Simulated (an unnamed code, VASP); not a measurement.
## One calculation of LiMg6Mo, two programs

Contents of INCAR:

```
SYSTEM = LiMg6Mo
PREC = Accurate
ENCUT = 520
EDIFF = 1E-6
ISMEAR = 1
SIGMA = 0.1
LREAL = .False.
LASPH = .True.
NELM = 60
ALGO = Fast
ISIF = 2
LWAVE = .False.
LCHARG = .False.
GGA = B5
ALDAX = 1.0
AGGAX = 1.0
AGGAC = 1.0
ALDAC = 0.0
NBANDS = 24
```

The input KPOINTS:

```
Automatic mesh
0
Gamma
  6 5 5
  0 0 0
```

The input POSCAR:

```
LiMg6Mo
1.0
    4.1795073591     -0.0152106096      0.0042270875
   -0.0106599551      4.1679921217      4.3934256079
    0.0191703597     -4.2193356976      4.4434354564
Mo Mg Li
1 6 1
Direct
    0.0000000000      0.1226350000      0.1226350000
    0.5000000000      0.3540820000      0.3540820000
    0.5000000000      0.8929720000      0.8929720000
    0.5000000000      0.3674410000      0.8804880000
    0.5000000000      0.8804880000      0.3674410000
    0.0000000000      0.1282850000      0.6225930000
    0.0000000000      0.6225930000      0.1282850000
    0.0000000000      0.6315080000      0.6315080000
```

Contents of input.yaml:

```yaml
crystal:
  lattice:
    - [4.1795073591, -0.0152106096, 0.0042270875]
    - [-0.0106599551, 4.1679921217, 4.3934256079]
    - [0.0191703597, -4.2193356976, 4.4434354564]
  atoms:
    - { symbol: Mo, position: [0.0, 0.122635, 0.122635] }
    - { symbol: Mg, position: [0.5, 0.354082, 0.354082] }
    - { symbol: Mg, position: [0.5, 0.892972, 0.892972] }
    - { symbol: Mg, position: [0.5, 0.367441, 0.880488] }
    - { symbol: Mg, position: [0.5, 0.880488, 0.367441] }
    - { symbol: Mg, position: [0.0, 0.128285, 0.622593] }
    - { symbol: Mg, position: [0.0, 0.622593, 0.128285] }
    - { symbol: Li, position: [0.0, 0.631508, 0.631508] }
hamiltonian:
  xc: blyp
  pseudopotentials: { kind: paw }
kpoints:
  mp_grid: { grid: [6, 5, 5] }
scf:
  occupations: { method: methfessel_paxton, width: 0.1 }
output:
  forces: true
  stress: true
  eigenvalues: true
```

Alike in both runs: task single point; functional BLYP; k mesh 6 × 5 × 5; occupations methfessel-paxton of order 1, width 0.1 eV; no spin polarisation.

|  | VASP | unnamed code |
| --- | --- | --- |
| version | VASP 6.6.1 | unnamed code |
| potentials or method | VASP PAW PBE potentials, release 64 (Mo_sv, Mg, Li_sv) | unnamed-code PAW |
| plane-wave cutoff (eV) | 520 | 420 |
| valence electrons in the cell | 29 | 77 |

|  | VASP | unnamed code | unnamed code less VASP |
| --- | --- | --- | --- |
| gap on the k mesh at the Fermi level (eV) | none | none | - |
| rms of the force components (eV/Å) | 0.033 | 0.031 | -0.0017 |

VASP's potentials were made for PBE, not for BLYP. Atom by atom the forces differ by 0.002 eV/Å (rms over components). A gap of «none» marks a metal or a gap that the smearing closes. VASP's potentials hold 29 valence electrons a cell and the unnamed code's 77, so a difference there can come from the potentials and not from the codes.

Noted on VASP's run: the cutoff is under 1.25 times that of the potentials, so the pressure is a little rough.

Cost of the runs:

|  | VASP | unnamed code |
| --- | --- | --- |
| wall time | not given | 31 s |
| run on | 1 core | 4 threads |
| processor | Intel Xeon 6975P-C (Granite Rapids) | AMD EPYC (Zen 3) |
| launch command | `mpirun -np 1 vasp_std > vasp.out` | `dft run input.yaml --threads 4 --pin off --max-ram 11264MiB --backend cpu --events-out ev --progress --plain --runs-dir out` |

Each run was timed once on a shared host, so it is rough. A time includes anything else that the run computed. The unnamed code was a development build.
